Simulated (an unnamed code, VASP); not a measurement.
## ScAsSe4: VASP beside the unnamed code

```
Sc As Se
1.0
     5.03228    0.00000    0.00000
    -2.51614    4.35808    0.00000
     0.00000    0.00000    5.64524
Sc As Se
1 1 4
Direct
  0.00000 0.00000 0.00000
  0.00000 0.00000 0.50000
  0.33333 0.66667 0.75820
  0.33333 0.66667 0.24180
  0.66667 0.33333 0.75820
  0.66667 0.33333 0.24180
```

Change from the starting cell: species swapped into the TiCrB4 type (P6/mmm, No. 191).

Alike in both runs: functional PBE; k mesh 3 × 3 × 2; occupations gaussian, width 0.15 eV; no spin polarisation.

The unnamed code relaxed the structure, and its values are those at the end. VASP's run is a single point on that final structure, the one shown.

```csv
,VASP,unnamed code
version,VASP 6.6.1,unnamed code
potentials or method,"VASP PAW PBE potentials, release 64 (Sc_sv, As, Se)","scalar-relativistic, plane waves, PAW"
plane-wave cutoff (eV),500,420
valence electrons in the cell,40,90
```

The unnamed code gave:

- gap on the k mesh at the Fermi level (eV): none
- pressure (GPa): 0.1

Which values does VASP return?

gap on the k mesh at the Fermi level (eV): none; pressure (GPa): 0.2.

A gap of «none» marks a metal or a gap that the smearing closes. VASP's potentials hold 40 valence electrons a cell and the unnamed code's 90, so a difference there can come from the potentials and not from the codes.

The k mesh is coarse, so the values compare programs but aren't converged.

Time and hardware:

- unnamed code: 31 s of wall time on 1 thread of an Intel Xeon 6975P-C (Granite Rapids), started by `dft run input.yaml --threads 1 --pin off --max-ram 2560MiB --backend cpu --events-out ev --progress --plain --runs-dir out`.

Each time is that of a single run on a host shared with other jobs, which can slow it. The unnamed code's time covers its whole relaxation, of 15 steps. The unnamed code was a development build.
